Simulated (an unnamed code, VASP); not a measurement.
TiSi: VASP beside the unnamed code

Contents of POSCAR:

```
TiSi
1.0
    0.0000000000      2.8956929282      2.8956929282
    2.8956929282      0.0000000000      2.8956929282
    2.8956929282      2.8956929282      0.0000000000
Ti Si
1 1
Direct
    0.0000000000      0.0000000000      0.0000000000
    0.2500000000      0.2500000000      0.2500000000
```

INCAR.step1

```
PREC = Accurate ; ENCUT = 520
ISMEAR = 0 ; SIGMA = 0.01
LREAL = False ; LASPH = True
NELM = 150 ; ISPIN = 2
MAGMOM = 2.5 0 ; LMAXMIX = 4
NBANDS = 19 ; GGA = PE
ALGO = Normal ; EDIFF = 1E-4
LWAVE = True ; LCHARG = False
```

Contents of INCAR.step2:

```
PREC = Accurate ; ENCUT = 520
EDIFF = 1E-7 ; ISMEAR = 0
SIGMA = 0.01 ; LREAL = False
LASPH = True ; NELM = 150
ALGO = Normal ; ISIF = 2
LWAVE = False ; LCHARG = False
ISPIN = 2 ; MAGMOM = 2.5 0
LORBIT = 11 ; LMAXMIX = 4
METAGGA = R2SCAN ; LMIXTAU = True
NBANDS = 19 ; ISTART = 1
```

File KPOINTS:

```
regular mesh
0
Gamma
  10 10 10
```

Input for the unnamed code:

```yaml
crystal:
  lattice:
    - [0.0, 2.8956929282, 2.8956929282]
    - [2.8956929282, 0.0, 2.8956929282]
    - [2.8956929282, 2.8956929282, 0.0]
  atoms:
    - { symbol: Ti, position: [0.0, 0.0, 0.0], spin: 2.5 }
    - { symbol: Si, position: [0.25, 0.25, 0.25] }
basis:
  ecutwfc: 500
kpoints:
  mp_grid: { grid: [10, 10, 10] }
hamiltonian:
  xc: r2scan
scf:
  occupations: { method: gaussian, width: 0.01 }
  lower_state_search: "off"
output:
  forces: true
  stress: true
  eigenvalues: true
  populations: true
  write_density: true
  write_potential: true
  elf: true
  volumetric_format: npy
magnetization:
  spin_polarized: true
```

Alike in both runs: task single point; functional r2SCAN; k mesh 10 × 10 × 10; occupations gaussian, width 0.01 eV; collinear spin.

|  | VASP | unnamed code |
| --- | --- | --- |
| version | VASP 6.6.1 | unnamed code |
| potentials or method | VASP PAW PBE potentials, release 64 (Ti_sv, Si), cutoff 520 eV | scalar-relativistic, plane waves, PAW |
| valence electrons in the cell | 16 | 16 |

```tsv
	VASP	unnamed code	unnamed code less VASP
gap on the k mesh at the Fermi level (eV)	0.34	0.34	-0.002
least direct gap on the mesh (eV)	0.37	0.37	0.000
pressure (GPa)	0.1	0.1	-0.06
net moment per atom (μB)	0.00	0.00	0.000
```

VASP's potentials were made for PBE, not for r2SCAN. The unnamed code's warnings: seeded moment not kept, stability check not made.

Run times:

- unnamed code: 43 s of wall time on 1 thread of an Intel Xeon Platinum 8259CL (Skylake/Cascade Lake), started by `dft run input.yaml --threads 1 --pin off --max-ram 2560MiB --backend cpu --events-out ev --progress --plain --runs-dir out`.

Each time is that of a single run on a host shared with other jobs, which can slow it. A run may also have computed things that aren't shown. The unnamed code was a development build. These times show the scale of the cost.
